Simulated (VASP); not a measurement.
Runs of VASP 6.6.1 on YbB2. The structure is that of space group P6/mmm (No. 191), or close to it. The cells are those of the table. 

```tsv
task	cell	cutoff (eV)	gap on the mesh (eV)	pressure (GPa)
single point	a = 3.248, b = 3.248, c = 3.877 Å, angles 90.0, 90.0, 120.0°, 3 atoms	520	none	(a)
single point	a = 3.189, b = 3.189, c = 3.787 Å, angles 90.0, 90.0, 120.0°, 3 atoms	520	none	7.9
single point	a = 3.268, b = 3.268, c = 3.906 Å, angles 90.0, 90.0, 120.0°, 3 atoms	520	none	-3.1
relaxation of shape and atoms at fixed volume	relaxed from a = 3.208, b = 3.208, c = 3.820 Å, angles 90.0, 90.0, 120.0°, 3 atoms	600	none	3.4
relaxation of shape and atoms at fixed volume	relaxed from a = 3.187, b = 3.187, c = 3.790 Å, angles 90.0, 90.0, 120.0°, 3 atoms	600	none	6.4
single point	a = 3.209, b = 3.209, c = 3.816 Å, angles 90.0, 90.0, 120.0°, 3 atoms	520	none	3.5
```

Alike in all rows: level PBE; potentials or basis VASP PAW PBE potentials, release 64 (Yb, B); no spin polarisation; k mesh 14 × 14 × 10; smearing gaussian 0.05 eV.

Problem. Fill in the values left out.

Solution. (a) -1.8.

Caveats: spin-orbit coupling is left out, which moves the levels of the heavy elements; the cell stands under pressure (at least some runs); the cell stands under tension (at least some runs).

A k mesh can miss the band edges, and the runs leave out spin-orbit coupling on Yb.

A gap of «none» marks levels without a gap at the run's occupations.

Wall-clock times with 3 atoms in the input: PBE single point (4 runs), 3.1 to 5.6 min each; PBE cell relaxation (2 runs), 4.8 to 15 min each. They ran on one MPI rank of Intel Xeon Platinum 8488C (Sapphire Rapids). Launch command: `mpirun -np 1 vasp_std > vasp.out`. This isn't a like-for-like benchmark. The hosts were shared with other jobs, which can slow a run.
